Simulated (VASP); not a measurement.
# Zn (Fm-3m) in VASP: further runs, part 2 of 2

VASP 6.6.1.

## 3. Relaxation of cell and atoms, PBEsol, target pressure 190 GPa, at which the enthalpy is minimised

This run uses another cell than the first one, of 8.19 Å³/atom.

INCAR

```
ALGO = Normal ; EDIFF = 1E-7
EDIFFG = -0.005 ; ENCUT = 500
GGA = PS ; GGA_COMPAT = False
IBRION = 2 ; ISIF = 3
ISMEAR = -1 ; LASPH = True
LCHARG = False ; LREAL = False
LWAVE = False ; NELM = 120
NELMIN = 4 ; NSW = 32
PREC = Accurate ; PSTRESS = 1900.0
SIGMA = 0.08
```

KPOINTS

```
k-points
0
Gamma
  20 20 20
```

POSCAR

```
Zn
1.0
    0.0000000000      1.5996608991      1.5996608991
    1.5996608991      0.0000000000      1.5996608991
    1.5996608991      1.5996608991      0.0000000000
Zn
1
Direct
    0.0000000000      0.0000000000      0.0000000000
```

Potentials or basis: VASP PAW PBE potentials, release 64 (Zn).

Launch:

```sh
cat potpaw_PBE.64/Zn/POTCAR > POTCAR
mpirun -np 1 vasp_std > vasp.out
```

OUTCAR:

```text
EDIFF = 1E-7
   EDIFFG = -0.005
   ENCUT = 500
   GGA = PS
   IBRION = 2
   ISIF = 3
   ISMEAR = -1
   LASPH = True
   LREAL = False
   NELM = 120
   NELMIN = 4
   NSW = 32
   PREC = Accurate
   PSTRESS = 1900.0

 ion  position               nearest neighbor table
   1  0.000  0.000  0.000-

  LATTYP: Found a face centered cubic cell.
 ALAT       =     3.1993217982

  Lattice vectors:

 A1 = (   0.0000000000,   1.5996608991,   1.5996608991)
 A2 = (   1.5996608991,   0.0000000000,   1.5996608991)
 A3 = (   1.5996608991,   1.5996608991,   0.0000000000)

Analysis of symmetry for initial positions (statically):
=====================================================================
 Subroutine PRICEL returns:
 Original cell was already a primitive cell.

 Routine SETGRP: Setting up the symmetry group for a
 face centered cubic supercell.

 Subroutine GETGRP returns: Found 48 space group operations
 (whereof 48 operations were pure point group operations)
 out of a pool of 48 trial point group operations.

The static configuration has the point symmetry O_h .

Analysis of symmetry for dynamics (positions and initial velocities):
=====================================================================
 Subroutine PRICEL returns:
 Original cell was already a primitive cell.

 Routine SETGRP: Setting up the symmetry group for a
 face centered cubic supercell.

 Subroutine GETGRP returns: Found 48 space group operations
 (whereof 48 operations were pure point group operations)
 out of a pool of 48 trial point group operations.

The dynamic configuration has the point symmetry O_h .

 Subroutine INISYM returns: Found 48 space group operations
 (whereof 48 operations are pure point group operations),
 and found     1 'primitive' translations

----------------------------------------------------------------------------------------

                                     Primitive cell

  volume of cell :       8.1868

  direct lattice vectors                    reciprocal lattice vectors
     0.000000000  1.599660899  1.599660899    -0.312566245  0.312566245  0.312566245
     1.599660899  0.000000000  1.599660899     0.312566245 -0.312566245  0.312566245
     1.599660899  1.599660899  0.000000000     0.312566245  0.312566245 -0.312566245

  length of vectors
     2.262262139  2.262262139  2.262262139     0.541380617  0.541380617  0.541380617

  position of ions in fractional coordinates (direct lattice)
     0.000000000  0.000000000  0.000000000

  ion indices of the primitive-cell ions
   primitive index   ion index
                 1           1

----------------------------------------------------------------------------------------

 KPOINTS: k-points

Automatic generation of k-mesh.
 Grid dimensions read from file:
 generate k-points for:   20   20   20

[... 42 lines left out ...]
 -0.400000  0.050000  0.000000     24.000000
 -0.350000  0.050000  0.000000     24.000000
 [... further k-points ...]
   k-points           NKPTS =    256   k-points in BZ     NKDIM =    256   number of bands    NBANDS=     10
   number of dos      NEDOS =    301   number of ions     NIONS =      1
   total plane-waves  NPLWV =   4096
   dimension x,y,z NGX =    16 NGY =   16 NGZ =   16
   dimension x,y,z NGXF=    32 NGYF=   32 NGZF=   32
   ions per type =               1
   NGX,Y,Z   is equivalent  to a cutoff of  11.76, 11.76, 11.76 a.u.
   NGXF,Y,Z  is equivalent  to a cutoff of  23.52, 23.52, 23.52 a.u.
 SYSTEM =  unknown system
   PREC   = accura    normal or accurate (medium, high low for compatibility)
   ISTART =      0    job   : 0-new  1-cont  2-samecut
   ICHARG =      2    charge: 1-file 2-atom 10-const
   ISPIN  =      1    spin polarized calculation?
   LNONCOLLINEAR =      F non collinear calculations
   LSORBIT =      F    spin-orbit coupling
   LASPH  =      T    aspherical Exc in radial PAW
   ENCUT  =  500.0 eV  36.75 Ry    6.06 a.u.   4.12  4.12  4.12*2*pi/ulx,y,z
   NELM   =    120;   NELMIN=  4; NELMDL= -5     # of ELM steps
   EDIFF  = 0.1E-06   stopping-criterion for ELM
   LREAL  =      F    real-space projection
   EDIFFG = -.5E-02   stopping-criterion for IOM
   NSW    =     32    number of steps for IOM
   IBRION =      2    ionic relax: 0-MD 1-quasi-New 2-CG
   NFREE  =      1    steps in history (QN), initial steepest desc. (CG)
   ISIF   =      3    stress and relaxation
   ISYM   =      2    0-nonsym 1-usesym 2-fastsym
   POTIM  = 0.5000    time-step for ionic-motion
   TEBEG  =    0.0;   TEEND  =   0.0 temperature during run
   PSTRESS= 1900.0 pullay stress
   NELECT =      12.0000    total number of electrons
   NUPDOWN=      -1.0000    fix difference up-down
   EMIN   =  10.00;   EMAX   =-10.00  energy-range for DOS
   EFERMI =   0.00;   METHOD = LEGACY
   ISMEAR =    -1;   SIGMA  =   0.08  broadening in eV -4-tet -1-fermi 0-gaus
   EFERMI_NEDOS =   21; number of points for ismear=-14 and -15
   IALGO  =     38    algorithm
   IMIX   =      4    mixing-type and parameters
     AMIX     =   0.40;   BMIX     =  1.00
     AMIX_MAG =   1.60;   BMIX_MAG =  1.00
  volume/ion in A,a.u.               =       8.19        55.25
  Fermi-wavevector in a.u.,A,eV,Ry     =   1.859648  3.514224 47.052881  3.458289
  Thomas-Fermi vector in A             =   2.907831
   LORBIT       =      0    0 simple, 1 ext, 2 COOP (PROOUT), +10 PAW based schemes
   GGA     = PS    functional components
   LHFCALC =     F    Hartree Fock is set to
   AEXX    =    0.0000 exact exchange contribution
   IVDW    =     0    specifies the selected vdW correction
   LEPSILON=     F    determine dielectric tensor
   LRPA    =     F    only Hartree local field effects (RPA)
 conjugate gradient relaxation of ions
 non-spin polarized calculation
  energy-cutoff  :      500.00
  volume of cell :        8.19
 maximum number of plane-waves:       222
   NGX =  9   NGY =  9   NGZ =  9

--------------------------------------- Ionic step        1  -------------------------------------------

 number of electron      12.0000001 magnetization

 Free energy of the ion-electron system (eV)
  ---------------------------------------------------
  ext. energy  EPLUGINS =         0.00000000
  ---------------------------------------------------
  free energy    TOTEN  =         0.54817870 eV

  energy without entropy =        0.55210419  energy(sigma->0) =        0.55014145

------------------------ aborting loop because EDIFF is reached ----------------------------------------

  FORCE on cell =-STRESS in cart. coord.  units (eV):
  Direction    XX          YY          ZZ          XY          YZ          ZX
  --------------------------------------------------------------------------------------
  -------------------------------------------------------------------------------------
  Total        9.9174819      9.9174819      9.9174819      0.0000000      0.0000000     -0.0000000
  in kB     1940.8778977   1940.8778977   1940.8778977      0.0000000      0.0000000     -0.0000000
  external PRESSURE =      40.8778977 kB  Pullay stress =    1900.0000000 kB
[... 61 lines left out ...]
--------------------------------------- Ionic step        3  -------------------------------------------

 number of electron      12.0000004 magnetization

 Free energy of the ion-electron system (eV)
  ---------------------------------------------------
  ext. energy  EPLUGINS =         0.00000000
  ---------------------------------------------------
  free energy    TOTEN  =         0.49931537 eV

  energy without entropy =        0.50326983  energy(sigma->0) =        0.50129260

 E-fermi :   9.7107     XC(G=0): -15.3900

 val. band max:        9.6471110918   @ k =  -0.4500   0.0500   0.0000
 cond. band min:       9.7174591398   @ k =  -0.3000   0.4000   0.1000
 fundamental gap:      0.0703480480
 Fermi energy:         9.7106560340

 k-point     1 :       0.0000    0.0000    0.0000
  band No.  band energies     occupation
      1      -7.7194      2.00000
      2      -1.3626      2.00000
      3      -1.3626      2.00000
      4      -1.3626      2.00000
      5      -0.2149      2.00000
      6      -0.2149      2.00000
      7      32.6743      0.00000
      8      36.8536      0.00000
      9      36.8536      0.00000
     10      36.8536      0.00000
[... 287 lines left out ...]
 k-point    24 :      -0.3500    0.0500    0.0000
  band No.  band energies     occupation
      1      -3.8049      2.00000
      2      -1.3185      2.00000
      3      -1.2663      2.00000
      4      -0.3874      2.00000
      5       0.2347      2.00000
      6       0.8661      2.00000
      7      13.6531      0.00000
      8      29.4741      0.00000
      9      32.5382      0.00000
     10      34.5163      0.00000

 [... further k-points ...]

------------------------ aborting loop because EDIFF is reached ----------------------------------------

  FORCE on cell =-STRESS in cart. coord.  units (eV):
  Direction    XX          YY          ZZ          XY          YZ          ZX
  --------------------------------------------------------------------------------------
  -------------------------------------------------------------------------------------
  Total        9.7558228      9.7558228      9.7558228      0.0000000      0.0000000      0.0000000
  in kB     1899.7804736   1899.7804736   1899.7804736      0.0000000      0.0000000      0.0000000
  external PRESSURE =      -0.2195264 kB  Pullay stress =    1900.0000000 kB
[... 20 lines left out ...]
  energy  without entropy=        0.5032698340  energy(sigma->0) =        0.50129260

  enthalpy is  TOTEN    =        10.2562655091 eV   P V=        9.7569501352

 reached required accuracy - stopping structural energy minimisation
```

OSZICAR:

```text
N       E                     dE             d eps       ncg     rms          rms(c)
DAV:   1     0.301674348143E+02    0.30167E+02   -0.67520E+03  5596   0.220E+03
DAV:   2     0.522134981726E+00   -0.29645E+02   -0.28094E+02  5198   0.201E+02
DAV:   3     0.136756100486E+00   -0.38538E+00   -0.38489E+00  5640   0.241E+01
[... 21 lines left out ...]
DAV:   3     0.495716598243E+00    0.99474E-02   -0.17574E-03  5796   0.718E-01    0.427E-01
DAV:   4     0.499319496219E+00    0.36029E-02   -0.12126E-03  6642   0.669E-01    0.248E-02
DAV:   5     0.499314895127E+00   -0.46011E-05   -0.26249E-05  6518   0.696E-02    0.688E-03
DAV:   6     0.499315308144E+00    0.41302E-06   -0.82556E-07  5410   0.144E-02    0.985E-04
DAV:   7     0.499315373886E+00    0.65742E-07   -0.18498E-09  2842   0.697E-04
   3 F= 0.10256266E+02 E0= 0.10258243E+02  d E =-.517533E-03
```

It took 14 s on 1 thread of Intel Xeon 8481C, shared host; peak memory 0.13 GiB.

What came out:

- Free energy: 0.4993 eV
- Relaxed volume: 8.23 Å³/atom
- Relaxed cell: a = 2.266 Å, b = 2.266 Å, c = 2.266 Å, α = 60.00°, β = 60.00°, γ = 60.00°
- Space group after relaxing (to 0.1 Å): Fm-3m (No. 225)
- Energy change on relaxing (the run minimises the enthalpy): -48.9 meV/atom
- Ionic steps: 3
- Pressure after relaxing: 190.0 GPa
- Band gap on the k mesh: zero (bands 6 and 7 overlap by 2.72 eV)

Step by step:
| step | energy change (eV) | largest force (eV/Å) | pressure (GPa) | volume (Å³) |
| --- | --- | --- | --- | --- |
| 1 | 0.0000 | 0.0000 | 194.09 | 8.19 |
| 2 | -0.2837 | 0.0000 | 170.11 | 8.44 |
| 3 | -0.0489 | 0.0000 | 189.98 | 8.23 |

Final structure:
```yaml
crystal:
  lattice:
    - [0.00000, 1.60231, 1.60231]
    - [1.60231, 0.00000, 1.60231]
    - [1.60231, 1.60231, 0.00000]
  atoms:
    - { symbol: Zn, position: [0.00000, 0.00000, 0.00000] }
```

Caveat: the cell is relaxed towards a set pressure, so the run minimises the enthalpy, not the energy; the PAW data sets were made with another functional, which shifts forces and pressure a little.

The gap in the log of VASP goes by the Fermi energy; the results here count the filled bands.